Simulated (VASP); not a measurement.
# Ga3BAs4 (Amm2) in VASP: single point with PBE

Aim: the single point of Ga3BAs4 with PBE.

Program: VASP 6.6.1. These are calculated values, not measurements. Logs are shortened: lines on timing, memory, paths and dates and some standing lists are left out, and cuts for length are marked.

## 1. The cell of the first run

Symmetry: Amm2, No. 38, orthorhombic system. The conventional cell has a = 3.854 Å, b = 7.715 Å, c = 10.962 Å, α = 90.00°, β = 90.00°, γ = 90.00°. B (site symmetry mm2) has 4 As at 2.15 to 2.28 Å within 2.8 Å. Within 3.1 Å of Ga (site symmetry m) lie 4 As at 2.37 to 2.48 Å. Within 3.1 Å of Ga (site symmetry mm2) lie 4 As at 2.37 to 2.44 Å. Within 3.0 Å of As (site symmetry mm2) lie 2 B at 2.28 Å and 2 Ga at 2.48 Å. Within 2.8 Å of As (site symmetry m) lie 1 B at 2.15 Å and 3 Ga at 2.43 to 2.44 Å. As (site symmetry mm2) has 4 Ga at 2.37 Å within 3.1 Å.

## 2. Single point, PBE, non-collinear spin, zero start, spin-orbit coupling

INCAR reads:

```
SYSTEM = Ga3BAs4
PREC     = Accurate       ! precision mode
ENCUT    = 520            ! plane-wave cutoff, eV
EDIFF    = 1E-6           ! SCF threshold, eV
ISMEAR   = -1             ! smearing method
SIGMA    = 0.02           ! smearing width, eV
LREAL    = .False.        ! projectors in reciprocal space
LASPH    = .True.         ! aspherical terms in the spheres
NELM     = 150            ! most SCF steps
ALGO     = Normal         ! electronic algorithm
ISIF     = 2              ! what is computed and relaxed
LWAVE    = .False.        ! write WAVECAR
LCHARG   = .True.         ! write CHGCAR
LNONCOLLINEAR= .True.         ! non-collinear magnetism
MAGMOM   = 0 0 0 0 0 0 0 0 0 0 0 0 0 0 0 0 0 0 0 0 0 0 0 0 ! initial moments
LORBIT   = 11             ! projections on sites
LSORBIT  = .True.         ! spin-orbit coupling
GGA_COMPAT= .False.      
LORBMOM  = .True.       
GGA      = PE             ! functional
LVHAR    = .True.       
NBANDS   = 80             ! bands
KPAR     = 2
```

KPOINTS reads:

```
Automatic mesh
0
Gamma
  6 4 4
  0 0 0
```

POSCAR reads:

```
Ga3BAs4
1.0
    3.8536563596      0.0000000000      0.0000000000
    0.0000000000      3.8575440230      5.4810141106
    0.0000000000     -3.8575440230      5.4810141106
B Ga As
1 3 4
Direct
    0.0000000000     -0.0028238372     -0.0028238372
    0.5000000000      0.0001522162      0.5011062127
    0.5000000000      0.5011062127      0.0001522162
    0.0000000000      0.4987147692      0.4987147692
    0.5000000000      0.1081370030      0.1081370030
    0.0000000000      0.1136068004      0.6566694194
    0.0000000000      0.6566694194      0.1136068004
    0.5000000000      0.6244374163      0.6244374163
```

Potentials or basis: VASP PAW PBE potentials, release 64 (B, Ga_d, As).

Started as:

```
$ cat potpaw_PBE.64/B/POTCAR potpaw_PBE.64/Ga_d/POTCAR potpaw_PBE.64/As/POTCAR > POTCAR
$ mpirun -np 2 vasp_ncl > vasp.out
```

OUTCAR:

```text
SYSTEM = Ga3BAs4
   PREC = Accurate
   ENCUT = 520
   EDIFF = 1E-6
   ISMEAR = -1
   LREAL = .False.
   LASPH = .True.
   NELM = 150
   ISIF = 2
   LNONCOLLINEAR = .True.
   LORBIT = 11
   LSORBIT = .True.
   GGA = PE

 ion  position               nearest neighbor table
   1  0.000  0.997  0.997-   6 2.15   7 2.15   5 2.28   5 2.28
   2  0.500  0.000  0.501-   8 2.37   6 2.43   6 2.43   5 2.48
   3  0.500  0.501  0.000-   8 2.37   7 2.43   7 2.43   5 2.48
   4  0.000  0.499  0.499-   8 2.37   8 2.37   6 2.44   7 2.44
   5  0.500  0.108  0.108-   1 2.28   1 2.28   3 2.48   2 2.48
   6  0.000  0.114  0.657-   1 2.15   2 2.43   2 2.43   4 2.44
   7  0.000  0.657  0.114-   1 2.15   3 2.43   3 2.43   4 2.44
   8  0.500  0.624  0.624-   4 2.37   4 2.37   2 2.37   3 2.37

  LATTYP: Found a base centered orthorhombic cell.
 ALAT       =     7.7150880460
 B/A-ratio  =     1.4208558808
 C/A-ratio  =     0.4994960960

  Lattice vectors:

 A1 = (   0.0000000000,   3.8575440230,  -5.4810141106)
 A2 = (   0.0000000000,   3.8575440230,   5.4810141106)
 A3 = (   3.8536563596,   0.0000000000,   0.0000000000)

Analysis of symmetry for initial positions (statically):
=====================================================================
 Subroutine PRICEL returns:
 Original cell was already a primitive cell.

 Routine SETGRP: Setting up the symmetry group for a
 base centered orthorhombic supercell.

 Subroutine GETGRP returns: Found  4 space group operations
 (whereof  4 operations were pure point group operations)
 out of a pool of  8 trial point group operations.

The static configuration has the point symmetry C_2v.

Analysis of symmetry for dynamics (positions and initial velocities):
=====================================================================
 Subroutine PRICEL returns:
 Original cell was already a primitive cell.

 Routine SETGRP: Setting up the symmetry group for a
 base centered orthorhombic supercell.

 Subroutine GETGRP returns: Found  4 space group operations
 (whereof  4 operations were pure point group operations)
 out of a pool of  8 trial point group operations.

The dynamic configuration has the point symmetry C_2v.

Analysis of structural, dynamic, and magnetic symmetry:
=====================================================================
 Subroutine PRICEL returns:
 Original cell was already a primitive cell.

 Routine SETGRP: Setting up the symmetry group for a
 base centered orthorhombic supercell.

 Subroutine GETGRP returns: Found  4 space group operations
 (whereof  4 operations were pure point group operations)
 out of a pool of  8 trial point group operations.

The overall configuration has the point symmetry C_2v.

 Subroutine INISYM returns: Found  4 space group operations
 (whereof  4 operations are pure point group operations),
 and found     1 'primitive' translations

----------------------------------------------------------------------------------------

                                     Primitive cell

  volume of cell :     162.9577

  direct lattice vectors                    reciprocal lattice vectors
     3.853656360  0.000000000  0.000000000     0.259493817  0.000000000  0.000000000
     0.000000000  3.857544023  5.481014111     0.000000000  0.129616149  0.091223994
     0.000000000 -3.857544023  5.481014111     0.000000000 -0.129616149  0.091223994

  length of vectors
     3.853656360  6.702399687  6.702399687     0.259493817  0.158499726  0.158499726

  position of ions in fractional coordinates (direct lattice)
     0.000000000  0.997176163  0.997176163
     0.500000000  0.000152216  0.501106213
     0.500000000  0.501106213  0.000152216
     0.000000000  0.498714769  0.498714769
     0.500000000  0.108137003  0.108137003
     0.000000000  0.113606800  0.656669419
     0.000000000  0.656669419  0.113606800
     0.500000000  0.624437416  0.624437416

  ion indices of the primitive-cell ions
   primitive index   ion index
                 1           1
                 2           2
                 3           3
                 4           4
                 5           5
[... 1993 lines left out ...]
  Total        2.8671855      2.9582730      2.9348069      0.0000000      0.0000000      0.0000000
  in kB       28.1897736     29.0853334     28.8546176      0.0000000      0.0000000      0.0000000
  external PRESSURE =      28.7099082 kB  Pullay stress =       0.0000000 kB

 VOLUME and BASIS-vectors are now :
 -----------------------------------------------------------------------------
  energy-cutoff  :      520.00
  volume of cell :      162.96
      direct lattice vectors                 reciprocal lattice vectors
     3.853656360  0.000000000  0.000000000     0.259493817  0.000000000  0.000000000
     0.000000000  3.857544023  5.481014111     0.000000000  0.129616149  0.091223994
     0.000000000 -3.857544023  5.481014111     0.000000000 -0.129616149  0.091223994

 POSITION                                       TOTAL-FORCE (eV/Angst)
 -----------------------------------------------------------------------------------
      0.00000      0.00000     10.93107         0.000000      0.000000      0.065383
      1.92683     -1.93245      2.74740         0.000000      0.086311      0.004941
      1.92683      1.93245      2.74740         0.000000     -0.086311      0.004941
      0.00000      0.00000      5.46693         0.000000      0.000000     -0.077917
      1.92683      0.00000      1.18540         0.000000      0.000000     -0.206007
      0.00000     -2.09489      4.22189         0.000000     -0.147141      0.102856
      0.00000      2.09489      4.22189         0.000000      0.147141      0.102856
      1.92683      0.00000      6.84510         0.000000      0.000000      0.002946
 -----------------------------------------------------------------------------------
    total drift:                                0.000000     -0.000000      0.000917

  FREE ENERGIE OF THE ION-ELECTRON SYSTEM (eV)
  ---------------------------------------------------
  free  energy   TOTEN  =       -35.0923611017 eV

  energy  without entropy=      -35.0922912142  energy(sigma->0) =      -35.09232616

 orbital moment (x)

 # of ion     p       d       tot
 ----------------------------------------
  1         0.000   0.000   0.000
  2         0.000   0.000   0.000
  3        -0.000  -0.000  -0.000
  4         0.000   0.000   0.000
  5         0.000   0.000   0.000
  6        -0.000  -0.000  -0.000
  7         0.000   0.000   0.000
  8         0.000   0.000   0.000
 ----------------------------------------
            0.000   0.000   0.000

 orbital moment (y)

 # of ion     p       d       tot
 ----------------------------------------
  1         0.000   0.000   0.000
  2         0.000  -0.000   0.000
  3        -0.000   0.000  -0.000
  4         0.000   0.000   0.000
  5         0.000   0.000   0.000
  6         0.000   0.000   0.000
  7         0.000  -0.000  -0.000
  8         0.000   0.000   0.000
 ----------------------------------------
            0.000  -0.000  -0.000

 orbital moment (z)

 # of ion     p       d       tot
 ----------------------------------------
  1         0.000   0.000   0.000
  2         0.000   0.000   0.000
  3         0.000   0.000   0.000
  4        -0.000  -0.000  -0.000
  5         0.000   0.000   0.000
  6         0.000  -0.000  -0.000
  7         0.000  -0.000  -0.000
  8         0.000   0.000   0.000
 ----------------------------------------
           -0.000  -0.000  -0.000

 Spin-Orbit-Coupling matrix elements

 Ion:    1  E_soc:     -0.0000139
 l=   1
     0.0000000    -0.0000026    -0.0000022
    -0.0000026     0.0000000    -0.0000021
    -0.0000022    -0.0000021     0.0000000
 l=   2
     0.0000000     0.0000000     0.0000000     0.0000000     0.0000000
     0.0000000     0.0000000     0.0000000     0.0000000     0.0000000
     0.0000000     0.0000000     0.0000000     0.0000000     0.0000000
     0.0000000     0.0000000     0.0000000     0.0000000     0.0000000
     0.0000000     0.0000000     0.0000000     0.0000000     0.0000000
 l=   3
     0.0000000     0.0000000     0.0000000     0.0000000     0.0000000     0.0000000     0.0000000
     0.0000000     0.0000000     0.0000000     0.0000000     0.0000000     0.0000000     0.0000000
     0.0000000     0.0000000     0.0000000     0.0000000     0.0000000     0.0000000     0.0000000
     0.0000000     0.0000000     0.0000000     0.0000000     0.0000000     0.0000000     0.0000000
[... 129 lines left out ...]
 l=   2
     0.0000000    -0.0000010     0.0000000    -0.0000011    -0.0000044
    -0.0000010     0.0000000    -0.0000036    -0.0000040    -0.0000041
     0.0000000    -0.0000036     0.0000000    -0.0000030     0.0000000
    -0.0000011    -0.0000040    -0.0000030     0.0000000    -0.0000038
    -0.0000044    -0.0000041     0.0000000    -0.0000038     0.0000000
 l=   3
     0.0000000     0.0000000     0.0000000     0.0000000     0.0000000     0.0000000     0.0000000
     0.0000000     0.0000000     0.0000000     0.0000000     0.0000000     0.0000000     0.0000000
     0.0000000     0.0000000     0.0000000     0.0000000     0.0000000     0.0000000     0.0000000
     0.0000000     0.0000000     0.0000000     0.0000000     0.0000000     0.0000000     0.0000000
     0.0000000     0.0000000     0.0000000     0.0000000     0.0000000     0.0000000     0.0000000
     0.0000000     0.0000000     0.0000000     0.0000000     0.0000000     0.0000000     0.0000000
     0.0000000     0.0000000     0.0000000     0.0000000     0.0000000     0.0000000     0.0000000

 total charge

# of ion       s       p       d       tot
------------------------------------------
    1        0.648   0.946   0.000   1.594
    2        0.885   0.844   9.997  11.727
    3        0.885   0.844   9.997  11.727
    4        0.885   0.871  10.005  11.761
    5        1.207   1.511   0.037   2.755
    6        1.200   1.605   0.041   2.847
    7        1.200   1.605   0.041   2.847
    8        1.204   1.679   0.040   2.924
--------------------------------------------------
tot          8.116   9.906  30.160  48.181

 magnetization (x)

# of ion       s       p       d       tot
------------------------------------------
    1        0.000   0.000   0.000   0.000
    2        0.000   0.000  -0.000  -0.000
    3       -0.000  -0.000   0.000   0.000
    4        0.000   0.000   0.000   0.000
    5        0.000   0.000   0.000   0.000
    6        0.000   0.000   0.000   0.000
    7       -0.000  -0.000  -0.000  -0.000
    8        0.000   0.000   0.000   0.000
--------------------------------------------------
tot          0.000   0.000   0.000   0.000

 magnetization (y)

# of ion       s       p       d       tot
------------------------------------------
    1        0.000   0.000   0.000   0.000
    2        0.000   0.000   0.000   0.000
    3        0.000   0.000   0.000   0.000
    4        0.000   0.000   0.000   0.000
    5        0.000   0.000   0.000   0.000
    6        0.000   0.000   0.000   0.000
    7        0.000   0.000   0.000   0.000
    8        0.000   0.000   0.000   0.000
--------------------------------------------------
tot          0.000   0.000   0.000   0.000

 magnetization (z)

# of ion       s       p       d       tot
------------------------------------------
    1        0.000   0.000   0.000   0.000
    2        0.000   0.000   0.000   0.000
    3        0.000   0.000   0.000   0.000
    4        0.000   0.000   0.000   0.000
    5        0.000   0.000   0.000   0.000
    6        0.000   0.000   0.000   0.000
    7        0.000   0.000   0.000   0.000
    8        0.000   0.000   0.000   0.000
--------------------------------------------------
tot          0.000   0.000   0.000   0.000
```

It took 4.8 min on 2 MPI ranks of AMD EPYC 9R45 (Zen 5), shared host; peak memory 1 GiB.

Results:

- Free energy: -35.0924 eV
- Pressure: 2.9 GPa
- Largest force: 0.206 eV/Å
- Net moment: 0.00 μB per cell
- Valence electrons inside the program's atomic spheres: B 1.59; Ga 11.73, 11.76 (each value once); As 2.75, 2.85, 2.92 (each value once)

Forces in eV/Å, atoms in the order of the input:
```
B    0.000  0.000  0.065
Ga   0.000  0.086  0.005
Ga   0.000 -0.086  0.005
Ga   0.000  0.000 -0.078
As   0.000  0.000 -0.206
As   0.000 -0.147  0.103
As   0.000  0.147  0.103
As   0.000  0.000  0.003
```

Stress tensor (GPa, compression positive):
```
2.82 0.00 0.00
0.00 2.91 0.00
0.00 0.00 2.89
```

Moments on the atoms (μB; x, y, z):
```
B   0.00 0.00 0.00
Ga  0.00 0.00 0.00
Ga  0.00 0.00 0.00
Ga  0.00 0.00 0.00
As  0.00 0.00 0.00
As  0.00 0.00 0.00
As  0.00 0.00 0.00
As  0.00 0.00 0.00
```
